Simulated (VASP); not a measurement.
# TePdS: relaxation of cell and atoms with LDA

TePdS, a slab with vacuum:

```xyz
3
Lattice="4.0132 0.0000 0.0000 -2.0066 3.4755 0.0000 0.0000 0.0000 30.6553" Properties=species:S:1:pos:R:3 pbc="T T T"
Pd    0.0000    2.3170    9.0286
S     2.0066    1.1585   10.2185
Te    2.0066    1.1585    7.7529
```

```
Program                : VASP 6.6.1
Task                   : relaxation of cell and atoms
Functional             : LDA
Potentials or basis    : VASP PAW LDA potentials, release 64 (Pd, S, Te)
Cutoff                 : 500 eV
k mesh                 : 6 × 6 × 1
Occupations            : fermi-dirac, width 0.02 eV
Spin                   : no spin polarisation
Dipole correction      : yes
Further INCAR settings : ALGO = Normal; EDIFF = 1e-07; NELMDL = -8; IBRION = 2; EDIFFG = -0.005; NSW = 80; ISIF = 3
```

| Quantity | Value |
| --- | --- |
| Relaxed cell | a = 3.880 Å, b = 3.880 Å, c = 30.655 Å, α = 90.00°, β = 90.00°, γ = 120.00° |
| Space group after relaxing (to 0.1 Å) | P3m1 (No. 156) |
| Energy gained by relaxing | 29.6 meV/atom |
| Ionic steps | 10 |
| Band gap on the k mesh | 0.23 eV (least direct gap 0.76 eV) |

Forces in eV/Å, atoms in the order of the input:
```
Pd   0.000  0.000  0.002
S    0.000  0.000 -0.001
Te   0.000  0.000 -0.001
```

The path:
| step | energy change (eV) | largest force (eV/Å) | pressure (GPa) | volume (Å³) |
| --- | --- | --- | --- | --- |
| 1 | 0.0000 | 0.7544 | -0.85 | 427.57 |
| 2 | -0.0375 | 1.1998 | 0.78 | 393.50 |
| 3 | -0.0797 | 0.3138 | 0.01 | 407.15 |
| 4 | -0.0859 | 0.1733 | 0.01 | 403.79 |
| 5 | -0.0889 | 0.0113 | 0.00 | 398.72 |
| 6 | -0.0889 | 0.0103 | 0.01 | 399.22 |
| 7 | -0.0889 | 0.0144 | 0.00 | 399.38 |
| 8 | -0.0889 | 0.0109 | -0.01 | 399.73 |
| 9 | -0.0889 | 0.0086 | -0.01 | 399.62 |
| 10 | -0.0889 | 0.0022 | 0.00 | 399.59 |

Final structure:
```
CELL_PARAMETERS angstrom
3.87961 0.00000 0.00000
-1.93980 3.35984 0.00000
0.00000 0.00000 30.65531
ATOMIC_POSITIONS crystal
Pd 0.33333 0.66667 0.29519
S 0.66667 0.33333 0.33294
Te 0.66667 0.33333 0.25263
```

Levels at points of the mesh, in eV from the valence-band top:
| k point | band 7 | band 8 | band 9 | band 10 | band 11 | band 12 | band 13 | band 14 | band 15 |
| --- | --- | --- | --- | --- | --- | --- | --- | --- | --- |
| (0.00, 0.00, 0.00) | -4.13 | -2.16 | -0.13 | 0.00 | 0.00 | 0.97 | 0.97 | 2.37 | 3.34 |
| (0.50, 0.00, 0.00) | -4.28 | -3.14 | -2.58 | -2.02 | -1.98 | 1.12 | 1.67 | 3.56 | 4.45 |

Run time: 8.8 min on 1 thread of Intel(R) Xeon(R) 6975P-C (Granite Rapids) (shared host), peak memory 0.42 GiB.

Caveat: the relaxation moved the vacuum too, so the length across it says nothing of the material; spin-orbit coupling is left out, which moves the levels of the heavy elements.
